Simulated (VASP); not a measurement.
Wanted: the native input for a VASP 6.6.1 run.

* Task: single point
* Functional: LDA
* Potentials or basis: VASP PAW LDA potentials, release 64 (Sr_sv)
* Cutoff: 520 eV
* k mesh: 13 × 13 × 13
* Occupations: fermi-dirac, width 0.05 eV
* Spin: no spin polarisation
* Dipole correction: no
* k mesh for the DOS: 20 × 20 × 20
* Occupations for the DOS: tetrahedron
* Further INCAR settings: ALGO = Normal; EDIFF = 1e-06; NBANDS = 11

Sr:

```
Sr
1.0
     0.00000    2.74359    2.74359
     2.74359    0.00000    2.74359
     2.74359    2.74359    0.00000
Sr
1
Direct
  0.00000 0.00000 0.00000
```

One way to write it, as run:

POSCAR

```
Sr
1.0
    0.0000000000      2.7435886718      2.7435886718
    2.7435886718      0.0000000000      2.7435886718
    2.7435886718      2.7435886718      0.0000000000
Sr
1
Direct
    0.0000000000      0.0000000000      0.0000000000
```

INCAR.step1

```
PREC     = Accurate       # precision mode
ENCUT    = 520            # plane-wave cutoff, eV
EDIFF    = 1E-6           # SCF threshold, eV
ISMEAR   = -1             # smearing method
SIGMA    = 0.05           # smearing width, eV
LREAL    = F              # projectors in reciprocal space
LASPH    = T              # aspherical terms in the spheres
NELM     = 100            # most SCF steps
ALGO     = Normal         # electronic algorithm
ISIF     = 2              # what is computed and relaxed
LWAVE    = F              # write WAVECAR
LCHARG   = T              # write CHGCAR
GGA      = CA             # functional
NBANDS   = 11             # bands
```

KPOINTS.step1

```
regular mesh
0
Gamma
  13 13 13
```

INCAR.step2

```
PREC     = Accurate       # precision mode
ENCUT    = 520            # plane-wave cutoff, eV
EDIFF    = 1E-6           # SCF threshold, eV
ISMEAR   = -5             # smearing method
SIGMA    = 0.05           # smearing width, eV
LREAL    = F              # projectors in reciprocal space
LASPH    = T              # aspherical terms in the spheres
NELM     = 100            # most SCF steps
ALGO     = Normal         # electronic algorithm
ISIF     = 2              # what is computed and relaxed
LWAVE    = F              # write WAVECAR
LCHARG   = F              # write CHGCAR
GGA      = CA             # functional
LORBIT   = 11             # projections on sites
NBANDS   = 11             # bands
NEDOS    = 2001           # points of the DOS
ICHARG   = 11             # starting density
```

KPOINTS.step2

```
regular mesh
0
Gamma
  20 20 20
```

Potentials or basis: VASP PAW LDA potentials, release 64 (Sr_sv).

Command:

```bash
$ cat potpaw_LDA.64/Sr_sv/POTCAR > POTCAR
$ cp INCAR.step1 INCAR
$ cp KPOINTS.step1 KPOINTS
$ mpirun -np 1 vasp_std > vasp.out
$ cp INCAR.step2 INCAR
$ cp KPOINTS.step2 KPOINTS
$ mpirun -np 1 vasp_std > vasp.out
```

It gave:

```
Valence electrons inside the program's atomic spheres : Sr 8.00
```

Wall time 63 s on 1 thread of Intel(R) Xeon(R) Platinum 8488C (Sapphire Rapids), with other jobs on the host, peak memory 0.23 GiB.
